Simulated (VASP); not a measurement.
Input of a VASP 6.6.1 run:

Contents of POSCAR:

```
LiLa2VO6
1.0
    0.0000000000      3.8003942424      3.8003942424
    3.8003942424      0.0000000000      3.8003942424
    3.8003942424      3.8003942424      0.0000000000
  Li              La              V               O
     1     2     1     6
Direct
     0.5000000000000000    0.5000000000000000    0.5000000000000000
     0.2500000000000000    0.2500000000000000    0.2500000000000000
     0.7500000000000000    0.7500000000000000    0.7500000000000000
     0.0000000000000000    0.0000000000000000    0.0000000000000000
     0.7567539988731085    0.2432460011268915    0.2432460011268915
     0.2432460011268915    0.7567539988731085    0.7567539988731085
     0.2432460011268915    0.7567539988731085    0.2432460011268915
     0.7567539988731085    0.2432460011268915    0.7567539988731085
     0.2432460011268915    0.2432460011268915    0.7567539988731085
     0.7567539988731085    0.7567539988731085    0.2432460011268915
```

File INCAR.step1:

```
SYSTEM = LiLa2VO6
PREC = Accurate ; ENCUT = 600
EDIFF = 1E-8 ; ISMEAR = 0
SIGMA = 0.03 ; LREAL = .FALSE.
LASPH = .TRUE. ; NELM = 80
ALGO = Normal ; ISIF = 3
LWAVE = .FALSE. ; LCHARG = .FALSE.
GGA = PS ; KPAR = 2
IBRION = 2 ; NSW = 40
EDIFFG = -0.002
```

Contents of INCAR.step2:

```
SYSTEM = LiLa2VO6
PREC = Accurate ; ENCUT = 600
EDIFF = 1E-8 ; ISMEAR = 0
SIGMA = 0.03 ; LREAL = .FALSE.
LASPH = .TRUE. ; NELM = 80
ALGO = Normal ; ISIF = 2
LWAVE = .FALSE. ; LCHARG = .FALSE.
GGA = PS ; KPAR = 2
IBRION = 6 ; NFREE = 2
POTIM = 0.015 ; NSW = 1
```

The input KPOINTS:

```
Automatic mesh
0
G
  6 6 6
  0 0 0
```

Potentials or basis: VASP PAW PBE potentials, release 64 (Li_sv, La, V_sv, O).

Command:

```console
$ cat potpaw_PBE.64/Li_sv/POTCAR potpaw_PBE.64/La/POTCAR potpaw_PBE.64/V_sv/POTCAR potpaw_PBE.64/O/POTCAR > POTCAR
$ cp INCAR.step1 INCAR
$ mpirun -np 2 vasp_std > vasp.out
$ cp CONTCAR POSCAR
$ cp INCAR.step2 INCAR
$ mpirun -np 2 vasp_std > vasp.out
```

**Question.** What does it give for the highest phonon frequency at Γ, LO-TO splitting left out?

**Answer.** 782 cm⁻¹.

**Question.** What does it give for the most unstable mode?

**Answer.** 194i cm⁻¹.

Phonon frequencies in cm⁻¹ (negative: imaginary):
| q point | frequencies |
| --- | --- |
| (0.000, 0.000, 0.000) | -194 -194 -194 0 0 0 61 61 61 109 109 109 120 120 120 292 292 292 438 438 438 494 494 494 531 531 618 618 618 782 |

Caveat: some modes are imaginary; the run has no spin polarisation.

The PBEsol phonon run behind this took 18 min on 2 MPI ranks of Intel Xeon 6975P-C (Granite Rapids). The host was shared, so the time is rough.
